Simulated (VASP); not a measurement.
# WS2 in VASP: further runs, part 2 of 2

VASP 6.6.1. Earlier steps stand in the parts before.

### 5 Single point, PBE

File INCAR:

```
  PREC = Accurate
  ENCUT = 520
  EDIFF = 1E-6
  ISMEAR = -1
  SIGMA = 0.05
  LREAL = F
  LASPH = T
  NELM = 80
  ALGO = Normal
  ISIF = 2
  LWAVE = F
  LCHARG = T
  GGA = PE
  LELF = T
  LVHAR = T
  NBANDS = 49
```

File KPOINTS:

```
Automatic mesh
0
Gamma
  10 10 1
```

File POSCAR:

```
WS2
1.0
    3.1829541699      0.0000000000      0.0000000000
   -1.5914770850      2.7565191702      0.0000000000
    0.0000000000      0.0000000000     28.5322178600
W S
3 6
Direct
    0.6666666667      0.3333333333      0.4343616800
    0.6666666667      0.3333333333      0.8855337800
    0.0000000000      0.0000000000      0.6592864300
    0.6666666667      0.3333333333      0.6046252100
    0.0000000000      0.0000000000      0.3797102500
    0.0000000000      0.0000000000      0.8308482800
    0.6666666667      0.3333333333      0.7139522100
    0.0000000000      0.0000000000      0.4890304200
    0.0000000000      0.0000000000      0.9401857300
```

Potentials or basis: VASP PAW PBE potentials, release 64 (W_sv, S).

On the command line:

```bash
$ cat potpaw_PBE.64/W_sv/POTCAR potpaw_PBE.64/S/POTCAR > POTCAR
$ mpirun -np 1 vasp_std > vasp.out
```

OUTCAR:

```text
PREC = Accurate
   ENCUT = 520
   EDIFF = 1E-6
   ISMEAR = -1
   LREAL = F
   LASPH = T
   NELM = 80
   ISIF = 2
   GGA = PE

 ion  position               nearest neighbor table
   1  0.667  0.333  0.434-   5 2.41   5 2.41   5 2.41   8 2.41   8 2.41   8 2.41
   2  0.667  0.333  0.886-   9 2.41   9 2.41   9 2.41   6 2.41   6 2.41   6 2.41
   3  0.000  0.000  0.659-   4 2.41   4 2.41   4 2.41   7 2.41   7 2.41   7 2.41
   4  0.667  0.333  0.605-   3 2.41   3 2.41   3 2.41
   5  0.000  0.000  0.380-   1 2.41   1 2.41   1 2.41
   6  0.000  0.000  0.831-   2 2.41   2 2.41   2 2.41
   7  0.667  0.333  0.714-   3 2.41   3 2.41   3 2.41
   8  0.000  0.000  0.489-   1 2.41   1 2.41   1 2.41
   9  0.000  0.000  0.940-   2 2.41   2 2.41   2 2.41

  LATTYP: Found a hexagonal cell.
 ALAT       =     3.1829541699
 C/A-ratio  =     8.9640680754

  Lattice vectors:

 A1 = (   3.1829541699,   0.0000000000,   0.0000000000)
 A2 = (  -1.5914770850,   2.7565191702,   0.0000000000)
 A3 = (   0.0000000000,   0.0000000000,  28.5322178600)

Analysis of symmetry for initial positions (statically):
=====================================================================
 Subroutine PRICEL returns:
 Original cell was already a primitive cell.

 Routine SETGRP: Setting up the symmetry group for a
 hexagonal supercell.

 Subroutine GETGRP returns: Found  6 space group operations
 (whereof  6 operations were pure point group operations)
 out of a pool of 24 trial point group operations.

The static configuration has the point symmetry C_3v.

Analysis of symmetry for dynamics (positions and initial velocities):
=====================================================================
 Subroutine PRICEL returns:
 Original cell was already a primitive cell.

[... 132 lines left out ...]
  Fermi-wavevector in a.u.,A,eV,Ry     =   1.109849  2.097311 16.759190  1.231766
  Thomas-Fermi vector in A             =   2.246394
   LORBIT       =      0    0 simple, 1 ext, 2 COOP (PROOUT), +10 PAW based schemes
   GGA     = PE    functional components
   LHFCALC =     F    Hartree Fock is set to
   AEXX    =    0.0000 exact exchange contribution
   IVDW    =     0    specifies the selected vdW correction
   LEPSILON=     F    determine dielectric tensor
   LRPA    =     F    only Hartree local field effects (RPA)
 non-spin polarized calculation
  energy-cutoff  :      520.00
  volume of cell :      250.34
 maximum number of plane-waves:      6792
 NGX is ok and might be reduce to    24
   NGX = 11   NGY = 11   NGZ =107

 number of electron      78.0000002 magnetization

 Free energy of the ion-electron system (eV)
  ---------------------------------------------------
  ext. energy  EPLUGINS =         0.00000000
  ---------------------------------------------------
  free energy    TOTEN  =       -70.98657962 eV

  energy without entropy =      -70.98657957  energy(sigma->0) =      -70.98657959

 E-fermi :   3.4031     XC(G=0):  -7.4547

 val. band max:        2.7339473041   @ k =   0.0000   0.0000   0.0000
 cond. band min:       4.2145286813   @ k =   0.2000   0.2000   0.0000
 fundamental gap:      1.4805813771
 Fermi energy:         3.4031495135

 k-point     1 :       0.0000    0.0000    0.0000
  band No.  band energies     occupation
      1     -71.7180      2.00000
      2     -71.7166      2.00000
      3     -71.7165      2.00000
      4     -35.9557      2.00000
      5     -35.9541      2.00000
      6     -35.9539      2.00000
[... 717 lines left out ...]
     48       6.2746      0.00000
     49       7.6198      0.00000

------------------------ aborting loop because EDIFF is reached ----------------------------------------

  FORCE on cell =-STRESS in cart. coord.  units (eV):
  Direction    XX          YY          ZZ          XY          YZ          ZX
  --------------------------------------------------------------------------------------
  -------------------------------------------------------------------------------------
  Total        1.3775228      1.3775228      2.9543271     -0.0000000      0.0000000      0.0000000
  in kB        8.8162204      8.8162204     18.9078533     -0.0000000      0.0000000      0.0000000
  external PRESSURE =      12.1800980 kB  Pullay stress =       0.0000000 kB

 VOLUME and BASIS-vectors are now :
 -----------------------------------------------------------------------------
  energy-cutoff  :      520.00
  volume of cell :      250.34
      direct lattice vectors                 reciprocal lattice vectors
     3.182954170  0.000000000  0.000000000     0.314173547  0.181388182  0.000000000
    -1.591477085  2.756519170  0.000000000     0.000000000  0.362776363  0.000000000
     0.000000000  0.000000000 28.532217860     0.000000000  0.000000000  0.035048099

 POSITION                                       TOTAL-FORCE (eV/Angst)
 -----------------------------------------------------------------------------------
      1.59148      0.91884     12.39330        -0.000000      0.000000     -0.012344
      1.59148      0.91884     25.26624        -0.000000     -0.000000      0.002863
      0.00000      0.00000     18.81090        -0.000000     -0.000000      0.004101
      1.59148      0.91884     17.25130         0.000000     -0.000000     -0.208444
      0.00000      0.00000     10.83398        -0.000000     -0.000000     -0.268426
      0.00000      0.00000     23.70594         0.000000     -0.000000     -0.202801
      1.59148      0.91884     20.37064        -0.000000      0.000000      0.212500
      0.00000      0.00000     13.95312        -0.000000     -0.000000      0.205371
      0.00000      0.00000     26.82558         0.000000     -0.000000      0.267181
 -----------------------------------------------------------------------------------
    total drift:                               -0.000000      0.000000     -0.000295

  FREE ENERGIE OF THE ION-ELECTRON SYSTEM (eV)
  ---------------------------------------------------
  free  energy   TOTEN  =       -70.9865796208 eV

  energy  without entropy=      -70.9865795675  energy(sigma->0) =      -70.98657959
```

OSZICAR:

```text
N       E                     dE             d eps       ncg     rms          rms(c)
DAV:   1     0.782991940315E+03    0.78299E+03   -0.41883E+04  1588   0.148E+03
DAV:   2    -0.181111404683E+02   -0.80110E+03   -0.77705E+03  1652   0.394E+02
[... 17 lines left out ...]
DAV:  20    -0.709865654966E+02   -0.50353E-04   -0.13062E-06  1200   0.334E-03    0.204E-03
DAV:  21    -0.709865684300E+02   -0.29333E-05   -0.80644E-08   920   0.118E-03    0.160E-03
DAV:  22    -0.709865705597E+02   -0.21298E-05   -0.53788E-08   880   0.933E-04    0.116E-03
DAV:  23    -0.709865778735E+02   -0.73138E-05   -0.17290E-07  1000   0.965E-04    0.139E-03
DAV:  24    -0.709865789324E+02   -0.10589E-05   -0.22766E-08   912   0.491E-04    0.637E-04
DAV:  25    -0.709865796208E+02   -0.68840E-06   -0.38967E-08   896   0.669E-04
   1 F= -.70986580E+02 E0= -.70986580E+02  d E =-.532750E-07
```

stdout:

```text
POSCAR found type information on POSCAR W S
 POSCAR found :  2 types and       9 ions
 scaLAPACK will be used
 LDA part: xc-table for (Slater+PW92), standard interpolation
 POSCAR, INCAR and KPOINTS ok, starting setup
 FFT: planning ... GRIDC
 FFT: planning ... GRID_SOFT
 FFT: planning ... GRID
 WAVECAR not read
 entering main loop
```

Run time: 4.2 min. Hardware: 1 thread of Intel Xeon Platinum 8375C at 2.90GHz (Ice Lake), shared host; peak memory 0.41 GiB.

What came out:

```yaml
Free_energy: -70.9866 eV
Largest_force: 0.268 eV/Å
Band_gap_on_the_k_mesh: 1.48 eV, indirect (least direct gap 2.11 eV)
```

Forces on the atoms (eV/Å):
```
W    0.000  0.000 -0.012
W    0.000  0.000  0.003
W    0.000  0.000  0.004
S    0.000  0.000 -0.208
S    0.000  0.000 -0.268
S    0.000  0.000 -0.203
S    0.000  0.000  0.212
S    0.000  0.000  0.205
S    0.000  0.000  0.267
```

Levels at points of the mesh, in eV from the valence-band top:
```tsv
k point	band 35	band 36	band 37	band 38	band 39	band 40	band 41	band 42	band 43	band 44
(0.00, 0.00, 0.00)	-2.09	-1.93	-0.68	-0.30	0.00	2.45	2.45	2.45	2.45	2.45
(0.50, 0.00, 0.00)	-1.74	-1.71	-1.41	-1.37	-1.33	2.40	2.41	2.42	2.81	2.88
```

Caveat: spin-orbit coupling is left out, which moves the levels of the heavy elements.

### 6 Single point, PBEsol

This run uses another cell than the first one, of 27.01 Å³/atom, 0.971 times its volume.

File INCAR:

```
SYSTEM = WS2
PREC = Accurate
ENCUT = 520
EDIFF = 1E-6
ISMEAR = -1
SIGMA = 0.05
LREAL = .FALSE.
LASPH = .TRUE.
NELM = 80
ALGO = Normal
ISIF = 2
LWAVE = .FALSE.
LCHARG = .FALSE.
GGA = PS
NBANDS = 49
```

File KPOINTS:

```
regular mesh
0
G
  7 7 1
  0 0 0
```

File POSCAR:

```
WS2
1.0
    3.1460473699      0.0000000000      0.0000000000
   -1.5730236850      2.7245569438      0.0000000000
    0.0000000000      0.0000000000     28.3608810743
W S
3 6
Direct
    0.6666666667      0.3333333333      0.4356418877
    0.6666666667      0.3333333333      0.8837729402
    0.0000000000      0.0000000000      0.6597631766
    0.6666666667      0.3333333333      0.6044963781
    0.0000000000      0.0000000000      0.3804126262
    0.0000000000      0.0000000000      0.8285020297
    0.6666666667      0.3333333333      0.7150298510
    0.0000000000      0.0000000000      0.4909125912
    0.0000000000      0.0000000000      0.9390025092
```

Potentials or basis: VASP PAW PBE potentials, release 64 (W_sv, S).

On the command line:

```bash
$ cat potpaw_PBE.64/W_sv/POTCAR potpaw_PBE.64/S/POTCAR > POTCAR
$ mpirun -np 1 vasp_std > vasp.out
```

Run time: 72 s. Hardware: 1 thread of Intel Xeon 6975P-C (Granite Rapids), shared host; peak memory 0.36 GiB.

It converged, with:

```yaml
Free_energy: -75.8044 eV
Largest_force: 0.025 eV/Å
Band_gap_on_the_k_mesh: 1.43 eV, indirect (least direct gap 2.48 eV)
```

Forces on the atoms (eV/Å):
```
W    0.000  0.000  0.000
W    0.000  0.000  0.000
W    0.000  0.000  0.000
S    0.000  0.000 -0.024
S    0.000  0.000 -0.025
S    0.000  0.000 -0.025
S    0.000  0.000  0.024
S    0.000  0.000  0.025
S    0.000  0.000  0.025
```

Levels at points of the mesh, in eV from the valence-band top:
| k point | band 35 | band 36 | band 37 | band 38 | band 39 | band 40 | band 41 | band 42 | band 43 | band 44 |
| --- | --- | --- | --- | --- | --- | --- | --- | --- | --- | --- |
| (0.00, 0.00, 0.00) | -1.96 | -1.93 | -0.81 | -0.34 | 0.00 | 2.58 | 2.58 | 2.59 | 2.59 | 2.59 |

Caveat: the PAW data sets were made with another functional, which shifts forces and pressure a little; spin-orbit coupling is left out, which moves the levels of the heavy elements.

### 7 Summary

| task | level | potentials or basis | U | cell | k mesh | cutoff (eV) | gap on the mesh (eV) | largest force (eV/Å) |
| --- | --- | --- | --- | --- | --- | --- | --- | --- |
| single point | r2SCAN+U | VASP PAW PBE potentials, release 64 (W_sv, S) | W d U = 4.0 eV | a = 3.183, b = 3.183, c = 28.532 Å, angles 90.0, 90.0, 120.0°, 9 atoms | 7 × 7 × 1 | 520 | 1.62 | 0.39 |
| single point | LDA | VASP PAW LDA potentials, release 64 (W_sv, S) | - | a = 3.126, b = 3.126, c = 27.337 Å, angles 90.0, 90.0, 120.0°, 9 atoms | 7 × 7 × 1 | 520 | 1.21 | 0.05 |
| relaxation of cell and atoms | LDA | VASP PAW LDA potentials, release 64 (W_sv, S) | - | relaxed from a = 3.183, b = 3.183, c = 28.532 Å, angles 90.0, 90.0, 120.0°, 9 atoms | 7 × 7 × 1 | 600 | 1.22 | 0.01 |
| single point | PBE | VASP PAW PBE potentials, release 64 (W_sv, S) | - | a = 3.183, b = 3.183, c = 28.532 Å, angles 90.0, 90.0, 120.0°, 9 atoms | 10 × 10 × 1 | 520 | 1.48 | 0.27 |
| single point | PBEsol | VASP PAW PBE potentials, release 64 (W_sv, S) | - | a = 3.146, b = 3.146, c = 28.361 Å, angles 90.0, 90.0, 120.0°, 9 atoms | 7 × 7 × 1 | 520 | 1.43 | 0.03 |

Alike in all rows: no spin polarisation; smearing fermi-dirac 0.05 eV.

Caveats: spin-orbit coupling is left out, which moves the levels of the heavy elements; the PAW data sets were made with another functional, which shifts forces and pressure a little (some runs).

Absolute energies hang on the potentials; compare differences alone.
